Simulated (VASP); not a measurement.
# Cr (Fd-3m) in VASP: further runs, part 2 of 2

VASP 6.6.1. The steps go on from the part before.

### Step 5. Single point, LDA

This run uses another cell than the first one, of 15.09 Å³/atom.

Input file INCAR:

```
ALGO = Normal ; EDIFF = 1E-6
ENCUT = 520 ; ISIF = 2
ISMEAR = -1 ; LASPH = True
LCHARG = False ; LREAL = False
LWAVE = False ; NBANDS = 19
NELM = 100 ; PREC = Accurate
SIGMA = 0.1
```

Input file KPOINTS:

```
k-points
0
Gamma
  18 18 18
```

Input file POSCAR:

```
Cr
1.0
    0.0000000000      2.4713809558      2.4713809558
    2.4713809558      0.0000000000      2.4713809558
    2.4713809558      2.4713809558      0.0000000000
Cr
2
Direct
    0.1250000000      0.1250000000      0.1250000000
    0.8750000000      0.8750000000      0.8750000000
```

Potentials or basis: VASP PAW LDA potentials, release 64 (Cr_pv).

Command:

```console
> cat potpaw_LDA.64/Cr_pv/POTCAR > POTCAR
> mpirun -np 1 vasp_std > vasp.out
```

OUTCAR:

```text
EDIFF = 1E-6
   ENCUT = 520
   ISIF = 2
   ISMEAR = -1
   LASPH = True
   LREAL = False
   NELM = 100
   PREC = Accurate

 ion  position               nearest neighbor table
   1  0.125  0.125  0.125-   2 2.14   2 2.14   2 2.14   2 2.14
   2  0.875  0.875  0.875-   1 2.14   1 2.14   1 2.14   1 2.14

  LATTYP: Found a face centered cubic cell.
 ALAT       =     4.9427619116

  Lattice vectors:

 A1 = (   0.0000000000,   2.4713809558,   2.4713809558)
 A2 = (   2.4713809558,   0.0000000000,   2.4713809558)
 A3 = (   2.4713809558,   2.4713809558,   0.0000000000)

Analysis of symmetry for initial positions (statically):
=====================================================================
 Subroutine PRICEL returns:
 Original cell was already a primitive cell.

 Routine SETGRP: Setting up the symmetry group for a
 face centered cubic supercell.

 Subroutine GETGRP returns: Found 48 space group operations
 (whereof 12 operations were pure point group operations)
 out of a pool of 48 trial point group operations.

The static configuration has the point symmetry D_3d.
 The point group associated with its full space group is O_h .

[... 155 lines left out ...]
  ext. energy  EPLUGINS =         0.00000000
  ---------------------------------------------------
  free energy    TOTEN  =       -16.84987793 eV

  energy without entropy =      -16.73172031  energy(sigma->0) =      -16.79079912

 E-fermi :   7.0564     XC(G=0): -12.0979

 val. band max:        7.0529292578   @ k =  -0.4444   0.3333   0.0000
 cond. band min:       7.0591505803   @ k =   0.4444   0.0000   0.0000
 fundamental gap:      0.0062213225
 Fermi energy:         7.0563673315

 k-point     1 :       0.0000    0.0000    0.0000
  band No.  band energies     occupation
      1     -35.3449      2.00000
      2     -35.3449      2.00000
      3     -35.3449      2.00000
      4     -34.3152      2.00000
      5     -34.3152      2.00000
      6     -34.3152      2.00000
[... 505 lines left out ...]
      6     -34.2239      2.00000
[... 11 lines left out ...]
     18      13.7079      0.00000
     19      13.7095      0.00000

 [... further k-points ...]
[... 5 lines left out ...]
  --------------------------------------------------------------------------------------
  -------------------------------------------------------------------------------------
  Total        0.1333999      0.1333999      0.1333999      0.0000000     -0.0000000     -0.0000000
  in kB        7.0797353      7.0797353      7.0797353      0.0000000     -0.0000000     -0.0000000
  external PRESSURE =       7.0797353 kB  Pullay stress =       0.0000000 kB

 VOLUME and BASIS-vectors are now :
 -----------------------------------------------------------------------------
  energy-cutoff  :      520.00
  volume of cell :       30.19
      direct lattice vectors                 reciprocal lattice vectors
     0.000000000  2.471380956  2.471380956    -0.202316037  0.202316037  0.202316037
     2.471380956  0.000000000  2.471380956     0.202316037 -0.202316037  0.202316037
     2.471380956  2.471380956  0.000000000     0.202316037  0.202316037 -0.202316037

 POSITION                                       TOTAL-FORCE (eV/Angst)
 -----------------------------------------------------------------------------------
      0.61785      0.61785      0.61785        -0.000000     -0.000000     -0.000000
      4.32492      4.32492      4.32492         0.000000      0.000000      0.000000
 -----------------------------------------------------------------------------------
    total drift:                                0.000000     -0.000000     -0.000000

  FREE ENERGIE OF THE ION-ELECTRON SYSTEM (eV)
  ---------------------------------------------------
  free  energy   TOTEN  =       -16.8498779262 eV

  energy  without entropy=      -16.7317203106  energy(sigma->0) =      -16.79079912
```

OSZICAR:

```text
N       E                     dE             d eps       ncg     rms          rms(c)
DAV:   1     0.248190007613E+03    0.24819E+03   -0.14607E+04  7418   0.151E+03
DAV:   2    -0.952423908993E+01   -0.25771E+03   -0.25214E+03  7497   0.430E+02
DAV:   3    -0.176865975246E+02   -0.81624E+01   -0.80313E+01  7946   0.939E+01
DAV:   4    -0.178037257268E+02   -0.11713E+00   -0.11697E+00  9767   0.102E+01
DAV:   5    -0.178064672836E+02   -0.27416E-02   -0.27271E-02  8758   0.146E+00    0.100E+01
DAV:   6    -0.169117583266E+02    0.89471E+00   -0.55294E+00  7975   0.245E+01    0.187E+00
DAV:   7    -0.168648776028E+02    0.46881E-01   -0.19458E-01  8010   0.482E+00    0.142E+00
DAV:   8    -0.168498398996E+02    0.15038E-01   -0.15353E-02  8242   0.106E+00    0.493E-02
DAV:   9    -0.168498641913E+02   -0.24292E-04   -0.91751E-04  9982   0.291E-01    0.397E-02
DAV:  10    -0.168498769292E+02   -0.12738E-04   -0.24566E-05  9504   0.376E-02    0.117E-02
DAV:  11    -0.168498779262E+02   -0.99701E-06   -0.80949E-07  5223   0.105E-02
   1 F= -.16849878E+02 E0= -.16790799E+02  d E =-.118158E+00
```

stdout:

```text
POSCAR found type information on POSCAR Cr
 POSCAR found :  1 types and       2 ions
 scaLAPACK will be used
 LDA part: xc-table for (Slater(with rela. corr.)+CA(PZ))
 , standard interpolation
 POSCAR, INCAR and KPOINTS ok, starting setup
 FFT: planning ... GRIDC
 FFT: planning ... GRID_SOFT
 FFT: planning ... GRID
 WAVECAR not read
 entering main loop
```

Run time: 2 min. Hardware: 1 thread of Intel Xeon 8259CL, shared host; peak memory 0.21 GiB.

What came out:

| Quantity | Value |
| --- | --- |
| Free energy | -16.8499 eV |
| Pressure | 0.7 GPa |
| Band gap on the k mesh | zero (bands 12 and 13 overlap by 0.56 eV) |

Levels at points of the mesh, in eV from the Fermi level:
```tsv
k point	band 9	band 10	band 11	band 12	band 13	band 14	band 15	band 16
(0.00, 0.00, 0.00)	-1.87	-1.18	-1.18	-1.18	1.13	1.13	1.13	3.42
(0.50, 0.00, 0.00)	-1.75	-1.75	-1.26	-1.26	0.11	1.96	1.96	3.03
(0.50, 0.50, 0.00)	-1.16	-1.16	0.09	0.09	0.70	0.70	3.29	3.29
```

Caveat: the run has no spin polarisation. Spin polarisation is off, so any magnetic state and its effect on volume and gap are missing.

### Step 6. Single point, LDA (15.09 Å³/atom)

This run uses another cell than the first one, of 15.09 Å³/atom.

Input file INCAR:

```
ALGO = Normal
EDIFF = 1E-6
ENCUT = 520
GGA = CA
ISIF = 2
ISMEAR = -1
LASPH = True
LCHARG = True
LELF = True
LREAL = False
LVHAR = True
LWAVE = False
NBANDS = 19
NELM = 100
PREC = Accurate
SIGMA = 0.1
```

KPOINTS is that of step 5.

POSCAR is that of step 5.

Potentials or basis: VASP PAW LDA potentials, release 64 (Cr_pv).

Command:

```console
> cat potpaw_LDA.64/Cr_pv/POTCAR > POTCAR
> mpirun -np 1 vasp_std > vasp.out
```

OUTCAR:

```text
EDIFF = 1E-6
   ENCUT = 520
   GGA = CA
   ISIF = 2
   ISMEAR = -1
   LASPH = True
   LREAL = False
   NELM = 100
   PREC = Accurate

 ion  position               nearest neighbor table
   1  0.125  0.125  0.125-   2 2.14   2 2.14   2 2.14   2 2.14
   2  0.875  0.875  0.875-   1 2.14   1 2.14   1 2.14   1 2.14

  LATTYP: Found a face centered cubic cell.
 ALAT       =     4.9427619116

  Lattice vectors:

 A1 = (   0.0000000000,   2.4713809558,   2.4713809558)
[... 189 lines left out ...]
      2     -35.3449      2.00000
      3     -35.3449      2.00000
      4     -34.3152      2.00000
      5     -34.3152      2.00000
      6     -34.3152      2.00000
[... 505 lines left out ...]
      6     -34.2239      2.00000
[... 11 lines left out ...]
     18      13.7079      0.00000
     19      13.7095      0.00000

 [... further k-points ...]
[... 5 lines left out ...]
  --------------------------------------------------------------------------------------
  -------------------------------------------------------------------------------------
  Total        0.1333999      0.1333999      0.1333999      0.0000000     -0.0000000     -0.0000000
  in kB        7.0797353      7.0797353      7.0797353      0.0000000     -0.0000000     -0.0000000
  external PRESSURE =       7.0797353 kB  Pullay stress =       0.0000000 kB

 VOLUME and BASIS-vectors are now :
 -----------------------------------------------------------------------------
  energy-cutoff  :      520.00
  volume of cell :       30.19
      direct lattice vectors                 reciprocal lattice vectors
     0.000000000  2.471380956  2.471380956    -0.202316037  0.202316037  0.202316037
     2.471380956  0.000000000  2.471380956     0.202316037 -0.202316037  0.202316037
     2.471380956  2.471380956  0.000000000     0.202316037  0.202316037 -0.202316037

 POSITION                                       TOTAL-FORCE (eV/Angst)
 -----------------------------------------------------------------------------------
      0.61785      0.61785      0.61785        -0.000000     -0.000000     -0.000000
      4.32492      4.32492      4.32492         0.000000      0.000000      0.000000
 -----------------------------------------------------------------------------------
    total drift:                                0.000000     -0.000000     -0.000000

  FREE ENERGIE OF THE ION-ELECTRON SYSTEM (eV)
  ---------------------------------------------------
  free  energy   TOTEN  =       -16.8498779262 eV

  energy  without entropy=      -16.7317203106  energy(sigma->0) =      -16.79079912
```

OSZICAR:

```text
N       E                     dE             d eps       ncg     rms          rms(c)
DAV:   1     0.248190007613E+03    0.24819E+03   -0.14607E+04  7418   0.151E+03
DAV:   2    -0.952423908993E+01   -0.25771E+03   -0.25214E+03  7497   0.430E+02
DAV:   3    -0.176865975246E+02   -0.81624E+01   -0.80313E+01  7946   0.939E+01
DAV:   4    -0.178037257268E+02   -0.11713E+00   -0.11697E+00  9767   0.102E+01
DAV:   5    -0.178064672836E+02   -0.27416E-02   -0.27271E-02  8758   0.146E+00    0.100E+01
DAV:   6    -0.169117583266E+02    0.89471E+00   -0.55294E+00  7975   0.245E+01    0.187E+00
DAV:   7    -0.168648776028E+02    0.46881E-01   -0.19458E-01  8010   0.482E+00    0.142E+00
DAV:   8    -0.168498398996E+02    0.15038E-01   -0.15353E-02  8242   0.106E+00    0.493E-02
DAV:   9    -0.168498641913E+02   -0.24292E-04   -0.91751E-04  9982   0.291E-01    0.397E-02
DAV:  10    -0.168498769292E+02   -0.12738E-04   -0.24566E-05  9504   0.376E-02    0.117E-02
DAV:  11    -0.168498779262E+02   -0.99701E-06   -0.80949E-07  5223   0.105E-02
   1 F= -.16849878E+02 E0= -.16790799E+02  d E =-.118158E+00
```

It took 2.1 min on 1 thread of Intel Xeon 8259CL, shared host; peak memory 0.21 GiB.

What came out:

| Property | Result |
| --- | --- |
| Free energy | -16.8499 eV |
| Pressure | 0.7 GPa |
| Band gap on the k mesh | zero (bands 12 and 13 overlap by 0.56 eV) |

Levels at points of the mesh, in eV from the Fermi level:
| k point | band 8 | band 9 | band 10 | band 11 | band 12 | band 13 | band 14 | band 15 | band 16 | band 17 |
| --- | --- | --- | --- | --- | --- | --- | --- | --- | --- | --- |
| (0.00, 0.00, 0.00) | -1.87 | -1.87 | -1.18 | -1.18 | -1.18 | 1.13 | 1.13 | 1.13 | 3.42 | 3.42 |
| (0.50, 0.00, 0.00) | -2.21 | -1.75 | -1.75 | -1.26 | -1.26 | 0.11 | 1.96 | 1.96 | 3.03 | 3.03 |
| (0.50, 0.50, 0.00) | -3.03 | -1.16 | -1.16 | 0.09 | 0.09 | 0.70 | 0.70 | 3.29 | 3.29 | 4.46 |

Caveat: the run has no spin polarisation.

### Step 7. The runs side by side

| cell | gap on the mesh (eV) | pressure (GPa) |
| --- | --- | --- |
| a = 3.349 Å, angles 60.0°, 2 atoms | none | 22.8 |
| a = 3.399 Å, angles 60.0°, 2 atoms | none | 13.7 |
| a = 3.448 Å, angles 60.0°, 2 atoms | none | 6.6 |
| a = 3.495 Å, angles 60.0°, 2 atoms | none | 0.7 |

Alike in all rows: task single point; level LDA; potentials or basis VASP PAW LDA potentials, release 64 (Cr_pv); no spin polarisation; k mesh 18 × 18 × 18; cutoff (eV) 520; smearing fermi-dirac 0.1 eV.

Caveats: the run has no spin polarisation; the cell stands under pressure (at least some runs).

Total energies depend on the potentials used, so only differences within one code and one set of settings carry meaning.
